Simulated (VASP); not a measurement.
# CoSi2 (Fm-3m) in VASP: further runs

The runs below take CoSi2 through single point, with LDA, PBE.

All numbers are computed with VASP 6.6.1; they aren't measurements. Logs are shortened: lines on timing, memory, paths and dates and some standing lists are left out, and cuts for length are marked.

**1. The cell of the first run**

Symmetry: Fm-3m, No. 225, cubic system. The conventional cell has a = 5.313 Å, b = 5.313 Å, c = 5.313 Å, α = 90.00°, β = 90.00°, γ = 90.00°. Co (site symmetry m-3m) has 8 Si at 2.30 Å within 3.0 Å. Within 3.0 Å of Si (site symmetry -43m) lie 4 Co at 2.30 Å and 6 Si at 2.66 Å.

**2. Single point, LDA**

INCAR

```
SYSTEM = CoSi2
PREC = Accurate ; ENCUT = 600
EDIFF = 1E-6 ; ISMEAR = -1
SIGMA = 0.1 ; LREAL = .FALSE.
LASPH = .TRUE. ; NELM = 120
ALGO = Normal ; ISIF = 2
LWAVE = .FALSE. ; LCHARG = .TRUE.
GGA = CA ; LELF = .TRUE.
LVHAR = .TRUE. ; NBANDS = 16
GGA_COMPAT = .FALSE.
```

KPOINTS

```
regular mesh
0
G
  7 7 7
  0 0 0
```

POSCAR

```
CoSi2
1.0
    0.0000000000      2.6564200000      2.6564200000
    2.6564200000      0.0000000000      2.6564200000
    2.6564200000      2.6564200000      0.0000000000
Co Si
1 2
Direct
    0.0000000000      0.0000000000      0.0000000000
    0.7500000000      0.7500000000      0.7500000000
    0.2500000000      0.2500000000      0.2500000000
```

Potentials or basis: VASP PAW LDA potentials, release 64 (Co, Si).

Command:

```sh
$ cat potpaw_LDA.64/Co/POTCAR potpaw_LDA.64/Si/POTCAR > POTCAR
$ mpirun -np 1 vasp_std > vasp.out
```

OUTCAR:

```text
SYSTEM = CoSi2
   PREC = Accurate
   ENCUT = 600
   EDIFF = 1E-6
   ISMEAR = -1
   LREAL = .FALSE.
   LASPH = .TRUE.
   NELM = 120
   ISIF = 2
   GGA = CA

 ion  position               nearest neighbor table
   1  0.000  0.000  0.000-   2 2.30   2 2.30   2 2.30   2 2.30   3 2.30   3 2.30   3 2.30   3 2.30

   2  0.750  0.750  0.750-   1 2.30   1 2.30   1 2.30   1 2.30   3 2.66   3 2.66   3 2.66   3 2.66
                             3 2.66   3 2.66
   3  0.250  0.250  0.250-   1 2.30   1 2.30   1 2.30   1 2.30   2 2.66   2 2.66   2 2.66   2 2.66
                             2 2.66   2 2.66

  LATTYP: Found a face centered cubic cell.
 ALAT       =     5.3128400000

  Lattice vectors:

 A1 = (   0.0000000000,   2.6564200000,   2.6564200000)
 A2 = (   2.6564200000,   0.0000000000,   2.6564200000)
 A3 = (   2.6564200000,   2.6564200000,   0.0000000000)

Analysis of symmetry for initial positions (statically):
=====================================================================
 Subroutine PRICEL returns:
 Original cell was already a primitive cell.

 Routine SETGRP: Setting up the symmetry group for a
 face centered cubic supercell.

 Subroutine GETGRP returns: Found 48 space group operations
 (whereof 48 operations were pure point group operations)
 out of a pool of 48 trial point group operations.

The static configuration has the point symmetry O_h .

Analysis of symmetry for dynamics (positions and initial velocities):
=====================================================================
 Subroutine PRICEL returns:
 Original cell was already a primitive cell.

 Routine SETGRP: Setting up the symmetry group for a
 face centered cubic supercell.

 Subroutine GETGRP returns: Found 48 space group operations
 (whereof 48 operations were pure point group operations)
 out of a pool of 48 trial point group operations.

The dynamic configuration has the point symmetry O_h .

 Subroutine INISYM returns: Found 48 space group operations
 (whereof 48 operations are pure point group operations),
 and found     1 'primitive' translations

----------------------------------------------------------------------------------------

                                     Primitive cell

  volume of cell :      37.4904

  direct lattice vectors                    reciprocal lattice vectors
     0.000000000  2.656420000  2.656420000    -0.188223248  0.188223248  0.188223248
     2.656420000  0.000000000  2.656420000     0.188223248 -0.188223248  0.188223248
     2.656420000  2.656420000  0.000000000     0.188223248  0.188223248 -0.188223248

  length of vectors
     3.756745191  3.756745191  3.756745191     0.326012228  0.326012228  0.326012228

  position of ions in fractional coordinates (direct lattice)
     0.000000000  0.000000000  0.000000000
     0.750000000  0.750000000  0.750000000
     0.250000000  0.250000000  0.250000000

  ion indices of the primitive-cell ions
   primitive index   ion index
                 1           1
                 2           2
                 3           3

----------------------------------------------------------------------------------------

 KPOINTS: regular mesh

Automatic generation of k-mesh.
 Grid dimensions read from file:
 generate k-points for:    7    7    7

 Generating k-lattice:

  Cartesian coordinates                     Fractional coordinates (reciprocal lattice)
    -0.026889035  0.026889035  0.026889035     0.142857143  0.000000000  0.000000000
     0.026889035 -0.026889035  0.026889035     0.000000000  0.142857143  0.000000000
     0.026889035  0.026889035 -0.026889035     0.000000000  0.000000000  0.142857143

  Length of vectors
     0.046573175  0.046573175  0.046573175

  Shift w.r.t. Gamma in fractional coordinates (k-lattice)
     0.000000000  0.000000000  0.000000000

 Subroutine IBZKPT returns following result:
 ===========================================

 Found     20 irreducible k-points:

 Following reciprocal coordinates:
            Coordinates               Weight
  0.000000  0.000000  0.000000      1.000000
  0.142857  0.000000  0.000000      8.000000
  0.285714  0.000000  0.000000      8.000000
  0.428571  0.000000  0.000000      8.000000
  0.142857  0.142857  0.000000      6.000000
  0.285714  0.142857  0.000000     24.000000
[... 12 lines left out ...]
 -0.428571  0.428571  0.142857     24.000000
 -0.285714  0.428571  0.142857     24.000000
   k-points           NKPTS =     20   k-points in BZ     NKDIM =     20   number of bands    NBANDS=     16
   number of dos      NEDOS =    301   number of ions     NIONS =      3
   total plane-waves  NPLWV =  27000
   dimension x,y,z NGX =    30 NGY =   30 NGZ =   30
   dimension x,y,z NGXF=    60 NGYF=   60 NGZF=   60
   ions per type =               1   2
   NGX,Y,Z   is equivalent  to a cutoff of  13.28, 13.28, 13.28 a.u.
   NGXF,Y,Z  is equivalent  to a cutoff of  26.55, 26.55, 26.55 a.u.
 SYSTEM =  CoSi2
   PREC   = accura    normal or accurate (medium, high low for compatibility)
   ISTART =      0    job   : 0-new  1-cont  2-samecut
   ICHARG =      2    charge: 1-file 2-atom 10-const
   ISPIN  =      1    spin polarized calculation?
   LNONCOLLINEAR =      F non collinear calculations
   LSORBIT =      F    spin-orbit coupling
   LASPH  =      T    aspherical Exc in radial PAW
   ENCUT  =  600.0 eV  44.10 Ry    6.64 a.u.   7.50  7.50  7.50*2*pi/ulx,y,z
   NELM   =    120;   NELMIN=  2; NELMDL= -5     # of ELM steps
   EDIFF  = 0.1E-05   stopping-criterion for ELM
   LREAL  =      F    real-space projection
   EDIFFG = 0.1E-04   stopping-criterion for IOM
   NSW    =      0    number of steps for IOM
   IBRION =     -1    ionic relax: 0-MD 1-quasi-New 2-CG
   NFREE  =      0    steps in history (QN), initial steepest desc. (CG)
   ISIF   =      2    stress and relaxation
   ISYM   =      2    0-nonsym 1-usesym 2-fastsym
   POTIM  = 0.5000    time-step for ionic-motion
   TEBEG  =    0.0;   TEEND  =   0.0 temperature during run
   PSTRESS=    0.0 pullay stress
   NELECT =      17.0000    total number of electrons
   NUPDOWN=      -1.0000    fix difference up-down
   EMIN   =  10.00;   EMAX   =-10.00  energy-range for DOS
   EFERMI =   0.00;   METHOD = LEGACY
   ISMEAR =    -1;   SIGMA  =   0.10  broadening in eV -4-tet -1-fermi 0-gaus
   EFERMI_NEDOS =   21; number of points for ismear=-14 and -15
   IALGO  =     38    algorithm
   IMIX   =      4    mixing-type and parameters
     AMIX     =   0.40;   BMIX     =  1.00
     AMIX_MAG =   1.60;   BMIX_MAG =  1.00
  volume/ion in A,a.u.               =      12.50        84.33
  Fermi-wavevector in a.u.,A,eV,Ry     =   1.257721  2.376749 21.522549  1.581863
  Thomas-Fermi vector in A             =   2.391366
   LORBIT       =      0    0 simple, 1 ext, 2 COOP (PROOUT), +10 PAW based schemes
   GGA     = CA    functional components
   LHFCALC =     F    Hartree Fock is set to
   AEXX    =    0.0000 exact exchange contribution
   IVDW    =     0    specifies the selected vdW correction
   LEPSILON=     F    determine dielectric tensor
   LRPA    =     F    only Hartree local field effects (RPA)
 non-spin polarized calculation
  energy-cutoff  :      600.00
  volume of cell :       37.49
 maximum number of plane-waves:      1267
 NGX is ok and might be reduce to    30

 number of electron      17.0000001 magnetization

 Free energy of the ion-electron system (eV)
  ---------------------------------------------------
  ext. energy  EPLUGINS =         0.00000000
  ---------------------------------------------------
  free energy    TOTEN  =       -21.94327889 eV

  energy without entropy =      -21.90906415  energy(sigma->0) =      -21.92617152

 E-fermi :  10.3253     XC(G=0): -12.0199

 val. band max:       10.1435887441   @ k =  -0.2857   0.2857   0.0000
 cond. band min:      10.3772229759   @ k =  -0.1429   0.1429   0.0000
 fundamental gap:      0.2336342317
 Fermi energy:        10.3252549172

 k-point     1 :       0.0000    0.0000    0.0000
  band No.  band energies     occupation
      1      -2.9324      2.00000
      2       6.1171      2.00000
      3       6.1171      2.00000
      4       6.1171      2.00000
      5       8.3239      2.00000
      6       8.3239      2.00000
[... 8 lines left out ...]
     15      16.0579      0.00000
     16      16.0579      0.00000

 k-point     2 :       0.1429    0.0000    0.0000
  band No.  band energies     occupation
      1      -2.6182      2.00000
      2       5.4215      2.00000
      3       6.2253      2.00000
      4       6.2253      2.00000
      5       8.2417      2.00000
      6       8.2417      2.00000
[... 8 lines left out ...]
     15      15.7296      0.00000
     16      16.3638      0.00000

 k-point     3 :       0.2857    0.0000    0.0000
  band No.  band energies     occupation
      1      -1.6945      2.00000
      2       3.7578      2.00000
      3       6.4593      2.00000
      4       6.4593      2.00000
      5       8.1939      2.00000
      6       8.1939      2.00000
[... 8 lines left out ...]
     15      17.6268      0.00000
     16      18.4380      0.00000

 k-point     4 :       0.4286    0.0000    0.0000
  band No.  band energies     occupation
      1      -0.2390      2.00000
      2       1.7475      2.00000
      3       6.5998      2.00000
      4       6.5998      2.00000
      5       8.1512      2.00000
      6       8.4827      2.00000
[... 8 lines left out ...]
     15      20.0409      0.00000
     16      20.6756      0.00000
[... 248 lines left out ...]
 k-point    18 :      -0.4286    0.2857    0.1429
  band No.  band energies     occupation
      1       0.5207      2.00000
      2       2.2778      2.00000
      3       5.2928      2.00000
      4       5.9058      2.00000
      5       7.3113      2.00000
      6       8.0368      2.00000
[... 8 lines left out ...]
     15      19.4481      0.00000
     16      21.5636      0.00000

 k-point    19 :      -0.4286    0.4286    0.1429
  band No.  band energies     occupation
      1       0.9338      2.00000
      2       3.0943      2.00000
      3       4.1392      2.00000
      4       5.4167      2.00000
      5       7.2507      2.00000
      6       8.1334      2.00000
[... 8 lines left out ...]
     15      20.3645      0.00000
     16      22.0538      0.00000

 k-point    20 :      -0.2857    0.4286    0.1429
  band No.  band energies     occupation
      1       1.9247      2.00000
      2       2.0082      2.00000
      3       4.0032      2.00000
      4       5.1420      2.00000
      5       7.6663      2.00000
      6       7.8899      2.00000
[... 8 lines left out ...]
     15      20.6946      0.00000
     16      22.5730      0.00000

------------------------ aborting loop because EDIFF is reached ----------------------------------------

  FORCE on cell =-STRESS in cart. coord.  units (eV):
  Direction    XX          YY          ZZ          XY          YZ          ZX
  --------------------------------------------------------------------------------------
  -------------------------------------------------------------------------------------
  Total       -0.9568884     -0.9568884     -0.9568884      0.0000000     -0.0000000      0.0000000
  in kB      -40.8932503    -40.8932503    -40.8932503      0.0000000     -0.0000000      0.0000000
  external PRESSURE =     -40.8932503 kB  Pullay stress =       0.0000000 kB

 VOLUME and BASIS-vectors are now :
 -----------------------------------------------------------------------------
  energy-cutoff  :      600.00
  volume of cell :       37.49
      direct lattice vectors                 reciprocal lattice vectors
     0.000000000  2.656420000  2.656420000    -0.188223248  0.188223248  0.188223248
     2.656420000  0.000000000  2.656420000     0.188223248 -0.188223248  0.188223248
     2.656420000  2.656420000  0.000000000     0.188223248  0.188223248 -0.188223248

 POSITION                                       TOTAL-FORCE (eV/Angst)
 -----------------------------------------------------------------------------------
      0.00000      0.00000      0.00000        -0.000000      0.000000     -0.000000
      3.98463      3.98463      3.98463        -0.000000     -0.000000      0.000000
      1.32821      1.32821      1.32821         0.000000      0.000000     -0.000000
 -----------------------------------------------------------------------------------
    total drift:                                0.000000     -0.000000     -0.000000

  FREE ENERGIE OF THE ION-ELECTRON SYSTEM (eV)
  ---------------------------------------------------
  free  energy   TOTEN  =       -21.9432788899 eV

  energy  without entropy=      -21.9090641527  energy(sigma->0) =      -21.92617152
```

Wall time 22 s (1 thread of Intel Xeon 8481C, shared host); peak memory 0.15 GiB.

Results:

```yaml
Free_energy: -21.9433 eV
Pressure: -4.1 GPa
Band_gap_on_the_k_mesh: zero (an odd number of electrons rules out a gap without spin polarisation)
```

Caveat: the cell stands under tension; an odd number of electrons without spin polarisation forces a metal; a magnetic or distorted state may lie lower. Spin polarisation is off, so any magnetic state and its effect on volume and gap are missing.

**3. Single point, LDA**

INCAR

```
PREC     = Accurate       # precision mode
ENCUT    = 600            # plane-wave cutoff, eV
EDIFF    = 1E-6           # SCF threshold, eV
ISMEAR   = -1             # smearing method
SIGMA    = 0.1            # smearing width, eV
LREAL    = False          # projectors in reciprocal space
LASPH    = True           # aspherical terms in the spheres
NELM     = 120            # most SCF steps
ALGO     = Normal         # electronic algorithm
ISIF     = 2              # what is computed and relaxed
LWAVE    = False          # write WAVECAR
LCHARG   = False          # write CHGCAR
NBANDS   = 16             # bands
GGA_COMPAT= False
```

KPOINTS

```
Automatic mesh
0
Gamma
  7 7 7
```

POSCAR is that of step 2.

Potentials or basis: VASP PAW LDA potentials, release 64 (Co, Si).

Command:

```sh
$ cat potpaw_LDA.64/Co/POTCAR potpaw_LDA.64/Si/POTCAR > POTCAR
$ mpirun -np 1 vasp_std > vasp.out
```

Run time: 14 s. Hardware: 1 thread of Intel Xeon 8481C, shared host; peak memory 0.15 GiB.

Results (log left out):

```
Free energy            : -21.9433 eV
Pressure               : -4.1 GPa
Band gap on the k mesh : zero (an odd number of electrons rules out a gap without spin polarisation)
```

Levels at points of the mesh, in eV from the Fermi level:
| k point | band 5 | band 6 | band 7 | band 8 | band 9 | band 10 | band 11 | band 12 | band 13 | band 14 |
| --- | --- | --- | --- | --- | --- | --- | --- | --- | --- | --- |
| (0.00, 0.00, 0.00) | -2.00 | -2.00 | 0.91 | 3.48 | 3.48 | 3.48 | 3.50 | 3.50 | 3.50 | 5.73 |

Caveat: the cell stands under tension; an odd number of electrons without spin polarisation forces a metal; a magnetic or distorted state may lie lower.

**4. Single point, PBE**

INCAR

```
ALGO = Normal ; EDIFF = 1E-6
ENCUT = 600 ; GGA = PE
GGA_COMPAT = False ; ISIF = 2
ISMEAR = -1 ; LASPH = True
LCHARG = False ; LREAL = False
LWAVE = False ; NBANDS = 16
NELM = 120 ; PREC = Accurate
SIGMA = 0.1
```

KPOINTS

```
k-points
0
Gamma
  7 7 7
```

POSCAR is that of step 3.

Potentials or basis: VASP PAW PBE potentials, release 64 (Co, Si).

Command:

```sh
$ cat potpaw_PBE.64/Co/POTCAR potpaw_PBE.64/Si/POTCAR > POTCAR
$ mpirun -np 1 vasp_std > vasp.out
```

It took 18 s on 1 thread of Intel Xeon 8481C, shared host; peak memory 0.17 GiB.

Results (log left out):

* Free energy: -19.3047 eV
* Pressure: 4.9 GPa
* Band gap on the k mesh: zero (an odd number of electrons rules out a gap without spin polarisation)

Levels at points of the mesh, in eV from the Fermi level:
| k point | band 6 | band 7 | band 8 | band 9 | band 10 | band 11 | band 12 | band 13 |
| --- | --- | --- | --- | --- | --- | --- | --- | --- |
| (0.00, 0.00, 0.00) | -2.00 | 1.01 | 3.46 | 3.46 | 3.46 | 3.50 | 3.50 | 3.50 |

Caveat: the cell stands under pressure; an odd number of electrons without spin polarisation forces a metal; a magnetic or distorted state may lie lower.

(Continued in part 2 of 2.)

The gap in the log of VASP goes by the Fermi energy; the results here count the filled bands.